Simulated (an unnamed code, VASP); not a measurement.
C: VASP beside the unnamed code

```
C
1.0
     0.00000    3.94539    0.00000
     0.00000    0.00000    4.73895
     5.02555    0.00000    0.00000
C
12
Direct
  0.00000 0.00000 0.36899
  0.00000 0.50000 0.13101
  0.00000 0.00000 0.63101
  0.00000 0.50000 0.86899
  0.64000 0.11699 0.66685
  0.36000 0.61699 0.83315
  0.64000 0.38301 0.83315
  0.36000 0.88301 0.66685
  0.36000 0.88301 0.33315
  0.64000 0.38301 0.16685
  0.36000 0.61699 0.16685
  0.64000 0.11699 0.33315
```

Alike in both runs: task single point; functional PBE; k mesh 4 × 4 × 4; occupations gaussian, width 0.1 eV; no spin polarisation.

```csv
,VASP,unnamed code
version,VASP 6.6.1,unnamed code
potentials or method,"VASP PAW PBE potentials, release 64 (C)","scalar-relativistic, plane waves, PAW"
plane-wave cutoff (eV),520,420
valence electrons in the cell,48,48
```

|  | VASP | unnamed code | unnamed code less VASP |
| --- | --- | --- | --- |
| gap on the k mesh at the Fermi level (eV) | 1.65 | 1.65 | +0.003 |
| least direct gap on the mesh (eV) | 2.52 | 2.51 | -0.002 |
| pressure (GPa) | 0.5 | 0.0 | -0.49 |
| traceless stress, the component that is largest in VASP (GPa) | -0.28 | -0.03 | +0.250 |
| rms of the force components (eV/Å) | 0.028 | 0.004 | -0.0246 |

Atom by atom the forces differ by 0.031 eV/Å (rms over components).

How long it took:

|  | VASP | unnamed code |
| --- | --- | --- |
| wall time | not given | 1.7 s |
| run on | 1 core | 1 thread |
| processor | AMD EPYC 7R13 (Zen 3) | AMD EPYC 9R45 (Zen 5) |
| launch command | `mpirun -np 1 vasp_std > vasp.out` | `dft run input.yaml --threads 1 --pin off --max-ram 2560MiB --backend cpu --events-out ev --progress --plain --runs-dir out` |

Each time is that of a single run on a shared host, so it is rough. A time includes anything else that the run computed. The unnamed code was a development build.
